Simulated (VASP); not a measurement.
# TePt in VASP: notebook

The runs below take TePt through single point, with PBEsol.

Everything below comes from runs of VASP 6.6.1. Logs are shortened: lines on timing, memory, paths and dates and some standing lists are left out, and cuts for length are marked.

**1. The cell of the first run**

Symmetry: C2/c, No. 15, monoclinic system. Conventional cell: a = 4.223 Å, b = 7.315 Å, c = 5.544 Å, α = 90.00°, β = 91.72°, γ = 90.00°. Within 3.8 Å of Te (site symmetry 2) lie 6 Pt at 2.77 to 2.84 Å and 6 Te at 3.64 to 3.74 Å. Within 3.7 Å of Pt (site symmetry -1) lie 2 Pt at 2.77 Å and 6 Te at 2.77 to 2.84 Å.

**2. Single point, PBEsol (shear of c along a, cell held: +3.0 %, then relaxed in part)**

Contents of INCAR:

```
  PREC = Accurate
  ENCUT = 520
  EDIFF = 1E-6
  ISMEAR = 0
  SIGMA = 0.1
  LREAL = False
  LASPH = True
  NELM = 60
  ALGO = Normal
  ISIF = 2
  LWAVE = False
  LCHARG = False
  GGA = PS
  NBANDS = 24
```

Contents of KPOINTS:

```
Automatic mesh
0
Gamma
  12 12 10
```

Contents of POSCAR:

```
TePt
1.0
    4.2231471745      0.0000000000      0.0000000000
   -2.1115735872      3.6573527370      0.0000000000
    0.1662494778      0.0000000000      5.5416492602
Te Pt
2 2
Direct
    0.3329339762      0.6658679523      0.2500000000
    0.6670660238      0.3341320477      0.7500000000
    0.0000000000      0.0000000000      0.0000000000
    0.0000000000      0.0000000000      0.5000000000
```

Potentials or basis: VASP PAW PBE potentials, release 64 (Te, Pt).

Run with:

```
> cat potpaw_PBE.64/Te/POTCAR potpaw_PBE.64/Pt/POTCAR > POTCAR
> mpirun -np 1 vasp_std > vasp.out
```

OUTCAR:

```text
PREC = Accurate
   ENCUT = 520
   EDIFF = 1E-6
   ISMEAR = 0
   LREAL = False
   LASPH = True
   NELM = 60
   ISIF = 2
   GGA = PS

 ion  position               nearest neighbor table
   1  0.333  0.666  0.250-   3 2.77   4 2.77   4 2.80   3 2.80   4 2.84   3 2.84   2 3.64   2 3.64

   2  0.667  0.334  0.750-   3 2.77   4 2.77   4 2.80   3 2.80   4 2.84   3 2.84   1 3.64   1 3.64

   3  0.000  0.000  0.000-   4 2.77   4 2.77   2 2.77   1 2.77   2 2.80   1 2.80   1 2.84   2 2.84

   4  0.000  0.000  0.500-   3 2.77   3 2.77   1 2.77   2 2.77   1 2.80   2 2.80   2 2.84   1 2.84

  LATTYP: Found a base centered monoclinic cell.
 ALAT       =     4.2231471745
 B/A-ratio  =     1.7320508076
 C/A-ratio  =     1.3127987760
 COS(beta)  =    -0.0299865091

  Lattice vectors:

 A1 = (  -2.1115735872,   3.6573527370,   0.0000000000)
 A2 = (  -2.1115735873,  -3.6573527370,   0.0000000000)
 A3 = (   0.1662494778,   0.0000000000,   5.5416492602)

Analysis of symmetry for initial positions (statically):
=====================================================================
 Subroutine PRICEL returns:
 Original cell was already a primitive cell.

 Routine SETGRP: Setting up the symmetry group for a
 base centered monoclinic supercell.

 Subroutine GETGRP returns: Found  4 space group operations
 (whereof  2 operations were pure point group operations)
 out of a pool of  4 trial point group operations.

The static configuration has the point symmetry S_2 .
 The point group associated with its full space group is C_2h.

Analysis of symmetry for dynamics (positions and initial velocities):
=====================================================================
 Subroutine PRICEL returns:
 Original cell was already a primitive cell.

 Routine SETGRP: Setting up the symmetry group for a
 base centered monoclinic supercell.

 Subroutine GETGRP returns: Found  4 space group operations
 (whereof  2 operations were pure point group operations)
 out of a pool of  4 trial point group operations.

The dynamic configuration has the point symmetry S_2 .
 The point group associated with its full space group is C_2h.

 Subroutine INISYM returns: Found  4 space group operations
 (whereof  2 operations are pure point group operations),
 and found     1 'primitive' translations

----------------------------------------------------------------------------------------

                                     Primitive cell

  volume of cell :      85.5938

  direct lattice vectors                    reciprocal lattice vectors
     4.223147175  0.000000000  0.000000000     0.236790232  0.136710904 -0.007103707
    -2.111573587  3.657352737  0.000000000     0.000000000  0.273421809  0.000000000
     0.166249478  0.000000000  5.541649260     0.000000000  0.000000000  0.180451695

  length of vectors
     4.223147175  4.223147174  5.544142442     0.273514073  0.273421809  0.180451695

  position of ions in fractional coordinates (direct lattice)
     0.332933976  0.665867952  0.250000000
     0.667066024  0.334132048  0.750000000
     0.000000000  0.000000000  0.000000000
     0.000000000  0.000000000  0.500000000

  ion indices of the primitive-cell ions
   primitive index   ion index
                 1           1
                 2           2
                 3           3
                 4           4

----------------------------------------------------------------------------------------

 KPOINTS: Automatic mesh

Automatic generation of k-mesh.
 Grid dimensions read from file:
 generate k-points for:   12   12   10

 Generating k-lattice:

  Cartesian coordinates                     Fractional coordinates (reciprocal lattice)
     0.019732519  0.011392575 -0.000591976     0.083333333 -0.000000000  0.000000000
     0.000000000  0.022785151  0.000000000     0.000000000  0.083333333  0.000000000
     0.000000000  0.000000000  0.018045169     0.000000000  0.000000000  0.100000000

  Length of vectors
     0.022792839  0.022785151  0.018045169

  Shift w.r.t. Gamma in fractional coordinates (k-lattice)
     0.000000000  0.000000000  0.000000000

 Subroutine IBZKPT returns following result:
 ===========================================

 Found    398 irreducible k-points:

 Following reciprocal coordinates:
            Coordinates               Weight
  0.000000  0.000000  0.000000      1.000000
  0.083333  0.000000  0.000000      4.000000
  0.166667 -0.000000  0.000000      4.000000
  0.250000  0.000000  0.000000      4.000000
  0.333333  0.000000  0.000000      4.000000
  0.416667  0.000000  0.000000      4.000000
[... 16 lines left out ...]
  0.333333  0.166667  0.000000      4.000000
  0.416667  0.166667  0.000000      4.000000
 [... further k-points ...]
   k-points           NKPTS =    398   k-points in BZ     NKDIM =    398   number of bands    NBANDS=     24
   number of dos      NEDOS =    301   number of ions     NIONS =      4
   total plane-waves  NPLWV =  43008
   dimension x,y,z NGX =    32 NGY =   32 NGZ =   42
   dimension x,y,z NGXF=    64 NGYF=   64 NGZF=   84
   ions per type =               2   2
   NGX,Y,Z   is equivalent  to a cutoff of  12.60, 12.60, 12.59 a.u.
   NGXF,Y,Z  is equivalent  to a cutoff of  25.19, 25.19, 25.19 a.u.
 SYSTEM =  unknown system
   PREC   = accura    normal or accurate (medium, high low for compatibility)
   ISTART =      0    job   : 0-new  1-cont  2-samecut
   ICHARG =      2    charge: 1-file 2-atom 10-const
   ISPIN  =      1    spin polarized calculation?
   LNONCOLLINEAR =      F non collinear calculations
   LSORBIT =      F    spin-orbit coupling
   LASPH  =      T    aspherical Exc in radial PAW
   ENCUT  =  520.0 eV  38.22 Ry    6.18 a.u.   7.85  7.85 10.31*2*pi/ulx,y,z
   NELM   =     60;   NELMIN=  2; NELMDL= -5     # of ELM steps
   EDIFF  = 0.1E-05   stopping-criterion for ELM
   LREAL  =      F    real-space projection
   EDIFFG = 0.1E-04   stopping-criterion for IOM
   NSW    =      0    number of steps for IOM
   IBRION =     -1    ionic relax: 0-MD 1-quasi-New 2-CG
   NFREE  =      0    steps in history (QN), initial steepest desc. (CG)
   ISIF   =      2    stress and relaxation
   ISYM   =      2    0-nonsym 1-usesym 2-fastsym
   POTIM  = 0.5000    time-step for ionic-motion
   TEBEG  =    0.0;   TEEND  =   0.0 temperature during run
   PSTRESS=    0.0 pullay stress
   NELECT =      32.0000    total number of electrons
   NUPDOWN=      -1.0000    fix difference up-down
   EMIN   =  10.00;   EMAX   =-10.00  energy-range for DOS
   EFERMI =   0.00;   METHOD = LEGACY
   ISMEAR =     0;   SIGMA  =   0.10  broadening in eV -4-tet -1-fermi 0-gaus
   EFERMI_NEDOS =   21; number of points for ismear=-14 and -15
   IALGO  =     38    algorithm
   IMIX   =      4    mixing-type and parameters
     AMIX     =   0.40;   BMIX     =  1.00
     AMIX_MAG =   1.60;   BMIX_MAG =  1.00
  volume/ion in A,a.u.               =      21.40       144.40
  Fermi-wavevector in a.u.,A,eV,Ry     =   1.179354  2.228656 18.924010  1.390875
  Thomas-Fermi vector in A             =   2.315666
   LORBIT       =      0    0 simple, 1 ext, 2 COOP (PROOUT), +10 PAW based schemes
   GGA     = PS    functional components
   LHFCALC =     F    Hartree Fock is set to
   AEXX    =    0.0000 exact exchange contribution
   IVDW    =     0    specifies the selected vdW correction
   LEPSILON=     F    determine dielectric tensor
   LRPA    =     F    only Hartree local field effects (RPA)
 non-spin polarized calculation
 Gauss-broadening in eV      SIGMA  =   0.10
  energy-cutoff  :      520.00
  volume of cell :       85.59
 maximum number of plane-waves:      2325
   NGX = 15   NGY = 15   NGZ = 21

 number of electron      32.0000004 magnetization

 Free energy of the ion-electron system (eV)
  ---------------------------------------------------
  ext. energy  EPLUGINS =         0.00000000
  ---------------------------------------------------
  free energy    TOTEN  =       -21.84429336 eV

  energy without entropy =      -21.83342713  energy(sigma->0) =      -21.83886025

 E-fermi :   9.5048     XC(G=0): -11.3731

 val. band max:        9.5032692799   @ k =   0.0833   0.1667   0.3000
 cond. band min:       9.5054460238   @ k =   0.4167  -0.3333   0.4000
 fundamental gap:      0.0021767440
 Fermi energy:         9.5048202709

 k-point     1 :       0.0000    0.0000    0.0000
  band No.  band energies     occupation
      1      -4.5895      2.00000
      2      -1.8236      2.00000
      3       2.2357      2.00000
      4       3.3333      2.00000
      5       3.3497      2.00000
      6       3.9309      2.00000
[... 16 lines left out ...]
     23      16.7996      0.00000
     24      16.9252      0.00000

 k-point     2 :       0.0833    0.0000    0.0000
  band No.  band energies     occupation
      1      -4.5207      2.00000
      2      -1.8656      2.00000
      3       2.3299      2.00000
      4       3.3620      2.00000
      5       3.4397      2.00000
      6       3.8906      2.00000
[... 16 lines left out ...]
     23      15.7984      0.00000
     24      16.5153      0.00000

 k-point     3 :       0.1667   -0.0000    0.0000
  band No.  band energies     occupation
      1      -4.3192      2.00000
      2      -1.9792      2.00000
      3       2.6063      2.00000
      4       3.4281      2.00000
      5       3.6788      2.00000
      6       3.7352      2.00000
[... 16 lines left out ...]
     23      15.2510      0.00000
     24      15.7853      0.00000

 k-point     4 :       0.2500    0.0000    0.0000
  band No.  band energies     occupation
      1      -4.0023      2.00000
      2      -2.1373      2.00000
      3       3.0410      2.00000
      4       3.2267      2.00000
      5       3.5055      2.00000
      6       4.0743      2.00000
[... 16 lines left out ...]
     23      15.4603      0.00000
     24      16.2614      0.00000

 k-point     5 :       0.3333    0.0000    0.0000
  band No.  band energies     occupation
      1      -3.6048      2.00000
      2      -2.3201      2.00000
      3       2.5122      2.00000
      4       3.5459      2.00000
      5       3.5929      2.00000
      6       4.2797      2.00000
[... 16 lines left out ...]
     23      15.8882      0.00000
     24      17.3627      0.00000

 k-point     6 :       0.4167    0.0000    0.0000
  band No.  band energies     occupation
      1      -3.1850      2.00000
      2      -2.5338      2.00000
      3       1.9181      2.00000
      4       3.5718      2.00000
      5       4.0353      2.00000
      6       4.2690      2.00000
[... 16 lines left out ...]
     23      16.9804      0.00000
     24      18.2316      0.00000
[... 379 lines left out ...]
 k-point    21 :       0.1667    0.1667    0.0000
  band No.  band energies     occupation
      1      -3.8244      2.00000
      2      -2.2083      2.00000
      3       3.0006      2.00000
      4       3.2852      2.00000
      5       3.5130      2.00000
      6       4.1082      2.00000
[... 16 lines left out ...]
     23      15.8634      0.00000
     24      16.0211      0.00000

 k-point    22 :       0.2500    0.1667    0.0000
  band No.  band energies     occupation
      1      -3.4524      2.00000
      2      -2.3576      2.00000
      3       2.3965      2.00000
      4       3.4752      2.00000
      5       3.8278      2.00000
      6       3.9372      2.00000
[... 16 lines left out ...]
     23      16.0799      0.00000
     24      17.1162      0.00000

 k-point    23 :       0.3333    0.1667    0.0000
  band No.  band energies     occupation
      1      -3.0736      2.00000
      2      -2.5249      2.00000
      3       1.8699      2.00000
      4       3.4290      2.00000
      5       3.8218      2.00000
      6       4.2790      2.00000
[... 16 lines left out ...]
     23      16.3154      0.00000
     24      17.6551      0.00000

 k-point    24 :       0.4167    0.1667    0.0000
  band No.  band energies     occupation
      1      -2.7947      2.00000
      2      -2.7128      2.00000
      3       1.6615      2.00000
      4       3.4021      2.00000
      5       3.7928      2.00000
      6       4.4115      2.00000
[... 16 lines left out ...]
     23      16.7766      0.00000
     24      17.4532      0.00000

 [... further k-points ...]

------------------------ aborting loop because EDIFF is reached ----------------------------------------

  FORCE on cell =-STRESS in cart. coord.  units (eV):
  Direction    XX          YY          ZZ          XY          YZ          ZX
  --------------------------------------------------------------------------------------
  -------------------------------------------------------------------------------------
  Total        0.0431648     -0.0252966     -0.1209174     -0.0000000      0.0000000     -0.2416318
  in kB        0.8079752     -0.4735109     -2.2633789     -0.0000000      0.0000000     -4.5229589
  external PRESSURE =      -0.6429715 kB  Pullay stress =       0.0000000 kB

 VOLUME and BASIS-vectors are now :
 -----------------------------------------------------------------------------
  energy-cutoff  :      520.00
  volume of cell :       85.59
      direct lattice vectors                 reciprocal lattice vectors
     4.223147175  0.000000000  0.000000000     0.236790232  0.136710904 -0.007103707
    -2.111573587  3.657352737  0.000000000     0.000000000  0.273421809  0.000000000
     0.166249478  0.000000000  5.541649260     0.000000000  0.000000000  0.180451695

 POSITION                                       TOTAL-FORCE (eV/Angst)
 -----------------------------------------------------------------------------------
      0.04156      2.43531      1.38541         0.000000      0.007559     -0.000000
      2.23626      1.22204      4.15624        -0.000000     -0.007559      0.000000
      0.00000      0.00000      0.00000        -0.000000      0.000000      0.000000
      0.08312      0.00000      2.77082        -0.000000      0.000000      0.000000
 -----------------------------------------------------------------------------------
    total drift:                                0.000000     -0.000000      0.000000

  FREE ENERGIE OF THE ION-ELECTRON SYSTEM (eV)
  ---------------------------------------------------
  free  energy   TOTEN  =       -21.8442933590 eV

  energy  without entropy=      -21.8334271324  energy(sigma->0) =      -21.83886025
```

Wall time 7.2 min (1 thread of AMD EPYC 9R45 (Zen 5), shared host); peak memory 0.74 GiB.

What came out:

| Quantity | Value |
| --- | --- |
| Free energy | -21.8443 eV |
| Pressure | -0.1 GPa |
| Largest force | 0.008 eV/Å |
| Band gap on the k mesh | zero (bands 16 and 17 overlap by 1.26 eV) |

Forces on the atoms (eV/Å):
```
Te   0.000  0.008  0.000
Te   0.000 -0.008  0.000
Pt   0.000  0.000  0.000
Pt   0.000  0.000  0.000
```

Stress tensor (GPa, compression positive):
```
 0.08  0.00 -0.45
 0.00 -0.05  0.00
-0.45  0.00 -0.23
```

Caveat: the cell differs from its parent crystal (shear of c along a, cell held: +3.0 %, then relaxed in part); the PAW data sets were made with another functional, which shifts forces and pressure a little; spin-orbit coupling is left out, which moves the levels of the heavy elements.

(Part 1 of 2 ends here.)
